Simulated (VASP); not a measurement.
# Cs (Im-3m) in VASP: single point with PBEsol

Aim: the single point of Cs with PBEsol.

Everything below comes from runs of VASP 6.6.1. Logs are shortened: lines on timing, memory, paths and dates and some standing lists are left out, and cuts for length are marked.

## 1. The cell of the first run

Symmetry: Im-3m, No. 229, cubic system. The conventional cell has a = 5.993 Å, b = 5.993 Å, c = 5.993 Å, α = 90.00°, β = 90.00°, γ = 90.00°.

## 2. Single point, PBEsol

Input file INCAR:

```
ALGO = Normal
EDIFF = 1E-6
ENCUT = 500
GGA = PS
GGA_COMPAT = F
ISIF = 2
ISMEAR = 0
LASPH = T
LCHARG = T
LELF = T
LREAL = F
LVHAR = T
LWAVE = F
NBANDS = 10
NELM = 120
PREC = Accurate
SIGMA = 0.05
```

Input file KPOINTS:

```
k-points
0
Gamma
  5 5 5
```

Input file POSCAR:

```
Cs
1.0
   -2.9966063215      2.9966063215      2.9966063215
    2.9966063215     -2.9966063215      2.9966063215
    2.9966063215      2.9966063215     -2.9966063215
Cs
1
Direct
    0.0000000000      0.0000000000      0.0000000000
```

Potentials or basis: VASP PAW PBE potentials, release 64 (Cs_sv).

Launch:

```
$ cat potpaw_PBE.64/Cs_sv/POTCAR > POTCAR
$ mpirun -np 1 vasp_std > vasp.out
```

OUTCAR:

```text
EDIFF = 1E-6
   ENCUT = 500
   GGA = PS
   ISIF = 2
   ISMEAR = 0
   LASPH = T
   LREAL = F
   NELM = 120
   PREC = Accurate

 ion  position               nearest neighbor table
   1  0.000  0.000  0.000-

  LATTYP: Found a body centered cubic cell.
 ALAT       =     5.9932126430

  Lattice vectors:

 A1 = (  -2.9966063215,   2.9966063215,   2.9966063215)
 A2 = (   2.9966063215,  -2.9966063215,   2.9966063215)
 A3 = (   2.9966063215,   2.9966063215,  -2.9966063215)

Analysis of symmetry for initial positions (statically):
=====================================================================
 Subroutine PRICEL returns:
 Original cell was already a primitive cell.

 Routine SETGRP: Setting up the symmetry group for a
 body centered cubic supercell.

 Subroutine GETGRP returns: Found 48 space group operations
 (whereof 48 operations were pure point group operations)
 out of a pool of 48 trial point group operations.

The static configuration has the point symmetry O_h .

Analysis of symmetry for dynamics (positions and initial velocities):
=====================================================================
 Subroutine PRICEL returns:
 Original cell was already a primitive cell.

 Routine SETGRP: Setting up the symmetry group for a
 body centered cubic supercell.

 Subroutine GETGRP returns: Found 48 space group operations
 (whereof 48 operations were pure point group operations)
 out of a pool of 48 trial point group operations.

The dynamic configuration has the point symmetry O_h .

 Subroutine INISYM returns: Found 48 space group operations
 (whereof 48 operations are pure point group operations),
 and found     1 'primitive' translations

----------------------------------------------------------------------------------------

                                     Primitive cell

  volume of cell :     107.6339

  direct lattice vectors                    reciprocal lattice vectors
    -2.996606321  2.996606321  2.996606321     0.000000000  0.166855418  0.166855418
     2.996606321 -2.996606321  2.996606321     0.166855418  0.000000000  0.166855418
     2.996606321  2.996606321 -2.996606321     0.166855418  0.166855418  0.000000000

  length of vectors
     5.190274399  5.190274399  5.190274399     0.235969195  0.235969195  0.235969195

  position of ions in fractional coordinates (direct lattice)
     0.000000000  0.000000000  0.000000000

  ion indices of the primitive-cell ions
   primitive index   ion index
                 1           1

----------------------------------------------------------------------------------------

 KPOINTS: k-points

Automatic generation of k-mesh.
 Grid dimensions read from file:
 generate k-points for:    5    5    5

 Generating k-lattice:

  Cartesian coordinates                     Fractional coordinates (reciprocal lattice)
     0.000000000  0.033371084  0.033371084     0.200000000  0.000000000  0.000000000
     0.033371084  0.000000000  0.033371084     0.000000000  0.200000000  0.000000000
     0.033371084  0.033371084  0.000000000     0.000000000  0.000000000  0.200000000

  Length of vectors
     0.047193839  0.047193839  0.047193839

  Shift w.r.t. Gamma in fractional coordinates (k-lattice)
     0.000000000  0.000000000  0.000000000

 Subroutine IBZKPT returns following result:
 ===========================================

 Found     10 irreducible k-points:

 Following reciprocal coordinates:
            Coordinates               Weight
  0.000000  0.000000  0.000000      1.000000
  0.200000  0.000000  0.000000     12.000000
  0.400000  0.000000  0.000000     12.000000
  0.200000  0.200000  0.000000     24.000000
  0.400000  0.200000  0.000000     24.000000
  0.200000  0.200000  0.200000      8.000000
 -0.200000  0.200000  0.200000      6.000000
 -0.400000  0.400000  0.200000     24.000000
 -0.400000 -0.400000  0.200000      8.000000
 -0.400000  0.400000  0.400000      6.000000
   k-points           NKPTS =     10   k-points in BZ     NKDIM =     10   number of bands    NBANDS=     10
   number of dos      NEDOS =    301   number of ions     NIONS =      1
   total plane-waves  NPLWV =  64000
   dimension x,y,z NGX =    40 NGY =   40 NGZ =   40
   dimension x,y,z NGXF=    80 NGYF=   80 NGZF=   80
   ions per type =               1
   NGX,Y,Z   is equivalent  to a cutoff of  12.81, 12.81, 12.81 a.u.
   NGXF,Y,Z  is equivalent  to a cutoff of  25.62, 25.62, 25.62 a.u.
 SYSTEM =  unknown system
   PREC   = accura    normal or accurate (medium, high low for compatibility)
   ISTART =      0    job   : 0-new  1-cont  2-samecut
   ICHARG =      2    charge: 1-file 2-atom 10-const
   ISPIN  =      1    spin polarized calculation?
   LNONCOLLINEAR =      F non collinear calculations
   LSORBIT =      F    spin-orbit coupling
   LASPH  =      T    aspherical Exc in radial PAW
   ENCUT  =  500.0 eV  36.75 Ry    6.06 a.u.   9.46  9.46  9.46*2*pi/ulx,y,z
   NELM   =    120;   NELMIN=  2; NELMDL= -5     # of ELM steps
   EDIFF  = 0.1E-05   stopping-criterion for ELM
   LREAL  =      F    real-space projection
   EDIFFG = 0.1E-04   stopping-criterion for IOM
   NSW    =      0    number of steps for IOM
   IBRION =     -1    ionic relax: 0-MD 1-quasi-New 2-CG
   NFREE  =      0    steps in history (QN), initial steepest desc. (CG)
   ISIF   =      2    stress and relaxation
   ISYM   =      2    0-nonsym 1-usesym 2-fastsym
   POTIM  = 0.5000    time-step for ionic-motion
   TEBEG  =    0.0;   TEEND  =   0.0 temperature during run
   PSTRESS=    0.0 pullay stress
   NELECT =       9.0000    total number of electrons
   NUPDOWN=      -1.0000    fix difference up-down
   EMIN   =  10.00;   EMAX   =-10.00  energy-range for DOS
   EFERMI =   0.00;   METHOD = LEGACY
   ISMEAR =     0;   SIGMA  =   0.05  broadening in eV -4-tet -1-fermi 0-gaus
   EFERMI_NEDOS =   21; number of points for ismear=-14 and -15
   IALGO  =     38    algorithm
   IMIX   =      4    mixing-type and parameters
     AMIX     =   0.40;   BMIX     =  1.00
     AMIX_MAG =   1.60;   BMIX_MAG =  1.00
  volume/ion in A,a.u.               =     107.63       726.35
  Fermi-wavevector in a.u.,A,eV,Ry     =   0.715878  1.352814  6.972741  0.512482
  Thomas-Fermi vector in A             =   1.804154
   LORBIT       =      0    0 simple, 1 ext, 2 COOP (PROOUT), +10 PAW based schemes
   GGA     = PS    functional components
   LHFCALC =     F    Hartree Fock is set to
   AEXX    =    0.0000 exact exchange contribution
   IVDW    =     0    specifies the selected vdW correction
   LEPSILON=     F    determine dielectric tensor
   LRPA    =     F    only Hartree local field effects (RPA)
 non-spin polarized calculation
 Gauss-broadening in eV      SIGMA  =   0.05
  energy-cutoff  :      500.00
  volume of cell :      107.63
 maximum number of plane-waves:      2747
 NGX is ok and might be reduce to    40

 number of electron       8.9999998 magnetization

 Free energy of the ion-electron system (eV)
  ---------------------------------------------------
  ext. energy  EPLUGINS =         0.00000000
  ---------------------------------------------------
  free energy    TOTEN  =        -0.94780324 eV

  energy without entropy =       -0.94299684  energy(sigma->0) =       -0.94540004

 E-fermi :   0.6177     XC(G=0):  -5.6521

 val. band max:        0.2634889010   @ k =   0.4000   0.0000   0.0000
 cond. band min:       0.6350200901   @ k =  -0.4000   0.4000   0.2000
 fundamental gap:      0.3715311891
 Fermi energy:         0.6177392343

 k-point     1 :       0.0000    0.0000    0.0000
  band No.  band energies     occupation
      1     -23.2708      2.00000
      2      -9.9787      2.00000
      3      -9.9787      2.00000
      4      -9.9787      2.00000
      5      -1.2134      2.00000
      6       3.0771      0.00000
      7       3.0771      0.00000
      8       3.0771      0.00000
      9       3.9989      0.00000
     10       3.9989      0.00000

 k-point     2 :       0.2000    0.0000    0.0000
  band No.  band energies     occupation
      1     -23.2676      2.00000
      2     -10.0405      2.00000
      3      -9.9986      2.00000
      4      -9.9789      2.00000
      5      -0.7588      2.00000
      6       2.5450      0.00000
      7       2.6792      0.00000
      8       3.5506      0.00000
      9       3.7764      0.00000
     10       3.9658      0.00000

 k-point     3 :       0.4000    0.0000    0.0000
  band No.  band energies     occupation
      1     -23.2624      2.00000
      2     -10.1361      2.00000
      3     -10.0302      2.00000
      4      -9.9792      2.00000
      5       0.2635      2.00000
      6       1.6696      0.00000
      7       2.2393      0.00000
      8       3.9221      0.00000
      9       4.2690      0.00000
     10       4.8720      0.00000

 k-point     4 :       0.2000    0.2000    0.0000
  band No.  band energies     occupation
      1     -23.2634      2.00000
      2     -10.1043      2.00000
      3     -10.0258      2.00000
      4      -9.9923      2.00000
      5       0.0264      2.00000
      6       1.9358      0.00000
      7       2.2240      0.00000
      8       3.7148      0.00000
      9       4.2590      0.00000
     10       4.4318      0.00000

 k-point     5 :       0.4000    0.2000    0.0000
  band No.  band energies     occupation
      1     -23.2609      2.00000
      2     -10.1307      2.00000
      3     -10.0591      2.00000
      4      -9.9960      2.00000
      5       0.9041      0.00000
      6       1.4476      0.00000
      7       1.9371      0.00000
      8       3.7097      0.00000
      9       4.4050      0.00000
     10       4.6886      0.00000

 k-point     6 :       0.2000    0.2000    0.2000
  band No.  band energies     occupation
      1     -23.2614      2.00000
      2     -10.1083      2.00000
      3     -10.0359      2.00000
      4     -10.0359      2.00000
      5       0.9903      0.00000
      6       1.6782      0.00000
      7       1.6782      0.00000
      8       3.6924      0.00000
      9       4.4794      0.00000
     10       4.4794      0.00000

 k-point     7 :      -0.2000    0.2000    0.2000
  band No.  band energies     occupation
      1     -23.2647      2.00000
      2     -10.0488      2.00000
      3     -10.0195      2.00000
      4     -10.0195      2.00000
      5      -0.3362      2.00000
      6       2.4700      0.00000
      7       2.8087      0.00000
      8       2.8087      0.00000
      9       3.5945      0.00000
     10       4.4495      0.00000

 k-point     8 :      -0.4000    0.4000    0.2000
  band No.  band energies     occupation
      1     -23.2599      2.00000
      2     -10.1211      2.00000
      3     -10.0529      2.00000
      4     -10.0233      2.00000
      5       0.6350      0.62500
      6       1.5955      0.00000
      7       2.6151      0.00000
      8       2.8899      0.00000
      9       4.0374      0.00000
     10       4.7311      0.00000

 k-point     9 :      -0.4000   -0.4000    0.2000
  band No.  band energies     occupation
      1     -23.2577      2.00000
      2     -10.1050      2.00000
      3     -10.1050      2.00000
      4     -10.0330      2.00000
      5       1.3341      0.00000
      6       1.3341      0.00000
      7       1.9484      0.00000
      8       3.7406      0.00000
      9       3.7406      0.00000
     10       4.7442      0.00000

 k-point    10 :      -0.4000    0.4000    0.4000
  band No.  band energies     occupation
      1     -23.2558      2.00000
      2     -10.0998      2.00000
      3     -10.0889      2.00000
      4     -10.0889      2.00000
      5       1.0927      0.00000
      6       1.2898      0.00000
      7       3.2666      0.00000
      8       3.3471      0.00000
      9       3.3471      0.00000
     10       4.8367      0.00000

------------------------ aborting loop because EDIFF is reached ----------------------------------------

  FORCE on cell =-STRESS in cart. coord.  units (eV):
  Direction    XX          YY          ZZ          XY          YZ          ZX
  --------------------------------------------------------------------------------------
  -------------------------------------------------------------------------------------
  Total       -0.0022044     -0.0022044     -0.0022044     -0.0000000     -0.0000000      0.0000000
  in kB       -0.0328133     -0.0328133     -0.0328133     -0.0000000     -0.0000000      0.0000000
  external PRESSURE =      -0.0328133 kB  Pullay stress =       0.0000000 kB

 VOLUME and BASIS-vectors are now :
 -----------------------------------------------------------------------------
  energy-cutoff  :      500.00
  volume of cell :      107.63
      direct lattice vectors                 reciprocal lattice vectors
    -2.996606321  2.996606321  2.996606321     0.000000000  0.166855418  0.166855418
     2.996606321 -2.996606321  2.996606321     0.166855418  0.000000000  0.166855418
     2.996606321  2.996606321 -2.996606321     0.166855418  0.166855418  0.000000000

 POSITION                                       TOTAL-FORCE (eV/Angst)
 -----------------------------------------------------------------------------------
      0.00000      0.00000      0.00000         0.000000      0.000000     -0.000000
 -----------------------------------------------------------------------------------
    total drift:                               -0.000000     -0.000000     -0.000000

  FREE ENERGIE OF THE ION-ELECTRON SYSTEM (eV)
  ---------------------------------------------------
  free  energy   TOTEN  =        -0.9478032357 eV

  energy  without entropy=       -0.9429968424  energy(sigma->0) =       -0.94540004
```

Run time: 13 s. Hardware: 1 thread of Intel Xeon (Emerald Rapids), shared host; peak memory 0.22 GiB.

Results:

```yaml
Free_energy: -0.9478 eV
Pressure: 0.0 GPa
Band_gap_on_the_k_mesh: zero (an odd number of electrons rules out a gap without spin polarisation)
```

Caveat: the PAW data sets were made with another functional, which shifts forces and pressure a little; spin-orbit coupling is left out, which moves the levels of the heavy elements.

The gap in the log of VASP goes by the Fermi energy; the results here count the filled bands.